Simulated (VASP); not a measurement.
Runs of VASP 6.6.1 on Nb. The structure is that of space group Fm-3m (No. 225), or close to it. The cells are those of the table. This isn't the form of Nb at room conditions, which is bcc.

| cell | gap on the mesh (eV) | pressure (GPa) |
| --- | --- | --- |
| a = 3.036 Å, angles 60.0°, 1 atom | none | -13.3 |
| a = 2.969, b = 2.969, c = 2.901 Å, angles 60.8, 60.8, 58.5°, 1 atom | none | -0.1 |
| a = 2.969, b = 2.969, c = 2.946 Å, angles 60.3, 60.3, 59.5°, 1 atom | none | (a) |
| a = 2.947, b = 2.947, c = 2.901 Å, angles 60.5, 60.5, 59.0°, 1 atom | none | 2.8 |
| a = 2.924, b = 2.924, c = 2.946 Å, angles 59.7, 59.7, 60.5°, 1 atom | none | 2.8 |
| a = 2.924, b = 2.924, c = 2.901 Å, angles 60.3, 60.3, 59.5°, 1 atom | none | 5.8 |
| a = 3.014, b = 3.014, c = 2.946 Å, angles 60.7, 60.7, 58.5°, 1 atom | none | (b) |

Alike in all rows: task single point; level PBEsol; potentials or basis VASP PAW PBE potentials, release 64 (Nb_sv); no spin polarisation; k mesh 20 × 20 × 20; cutoff (eV) 500; smearing gaussian 0.15 eV.

Task: Fill in the values left out.

Result: (a) -2.6; (b) -7.5.

Caveats: the PAW data sets were made with another functional, which shifts forces and pressure a little; the cell stands under tension (at least some runs); the stress differs along the axes, from -4 to 8 GPa (at least some runs); the stress differs along the axes, from -0 to 9 GPa (at least some runs); the cell stands under pressure (at least some runs); the stress differs along the axes, from -11 to -1 GPa (at least some runs).

A k mesh can miss the band edges, and the runs leave out spin-orbit coupling on Nb.

A gap of «none» marks levels without a gap at the run's occupations.

Run times: 7 timed runs behind this (PBEsol single point) took 42 s to 2.3 min of wall time each (median 2.1 min), on one MPI rank of Intel Xeon (Emerald Rapids) or Intel Xeon 8481C. Launch command: `mpirun -np 1 vasp_std > vasp.out`. The hosts were shared with other jobs.
